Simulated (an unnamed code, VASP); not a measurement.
**Two plane-wave programs on Eu**

The input INCAR:

```
SYSTEM = Eu
ALGO = Normal ; EDIFF = 1E-6
EDIFFG = -0.005 ; ENCUT = 600
GGA = PE ; IBRION = 2
ISIF = 3 ; ISMEAR = -1
ISPIN = 2 ; LASPH = .TRUE.
LCHARG = .FALSE. ; LMAXMIX = 6
LORBIT = 11 ; LREAL = .FALSE.
LWAVE = .FALSE. ; MAGMOM = 7
NELM = 150 ; NSW = 60
PREC = Accurate ; SIGMA = 0.05
```

KPOINTS

```
k-points
0
G
  14 14 14
  0 0 0
```

POSCAR

```
Eu
1.0
   -2.1939572467      2.1939572467      2.1939572467
    2.1939572467     -2.1939572467      2.1939572467
    2.1939572467      2.1939572467     -2.1939572467
Eu
1
Direct
    0.0000000000      0.0000000000      0.0000000000
```

Input for the unnamed code:

```yaml
crystal:
  lattice:
    - [-2.1939572467, 2.1939572467, 2.1939572467]
    - [2.1939572467, -2.1939572467, 2.1939572467]
    - [2.1939572467, 2.1939572467, -2.1939572467]
  atoms:
    - { symbol: Eu, position: [0.0, 0.0, 0.0], spin: 7.0 }
magnetization:
  spin_polarized: true
kpoints:
  mp_grid: { grid: [14, 14, 14] }
scf:
  occupations: { method: fermi_dirac, width: 0.05 }
hamiltonian:
  xc: pbe
  pseudopotentials: { kind: paw }
output:
  forces: true
  stress: true
relax:
  f_tol: 0.005
  max_steps: 40
  cell: {}
```

Alike in both runs: task relaxation of cell and atoms; functional PBE; k mesh 14 × 14 × 14; occupations fermi-dirac, width 0.05 eV; collinear spin.

|  | VASP | unnamed code |
| --- | --- | --- |
| version | VASP 6.6.1 | unnamed code |
| potentials or method | VASP PAW PBE potentials, release 64 (Eu) | PAW with the unnamed code's default frozen-core files, scalar-relativistic |
| plane-wave cutoff (eV) | 600 | 420 |
| valence electrons in the cell | 17 | 17 |

VASP gave:

* net moment per atom (μB): 7.25
* size of the moment on the site where the two differ most (μB): 6.66
* relaxed volume (Å³/atom): 41.47
* relaxed length of the cell vector where the two differ most in proportion (Å): 3.777

Estimate the unnamed code's values.

net moment per atom (μB): 7.27; size of the moment on the site where the two differ most (μB): 7.02; relaxed volume (Å³/atom): 42.24; relaxed length of the cell vector where the two differ most in proportion (Å): 3.800.

Site moments also hang on the region over which each program counts them.

Neither program's run includes spin-orbit coupling.

How long it took:

|  | unnamed code | VASP |
| --- | --- | --- |
| wall time | 20 s | not given |
| run on | 1 thread | 1 core |
| processor | Arm Neoverse V1 | Intel Xeon 6975P-C (Granite Rapids) |
| launch command | `dft run input.yaml --threads 1 --pin off --max-ram 3072MiB --backend cpu --events-out ev --progress --plain --runs-dir out` | `mpirun -np 1 vasp_std > vasp.out` |

Each time is that of a single run on a shared host, so it is rough. The unnamed code's time covers its whole relaxation, of 2 steps. The unnamed code was a development build.
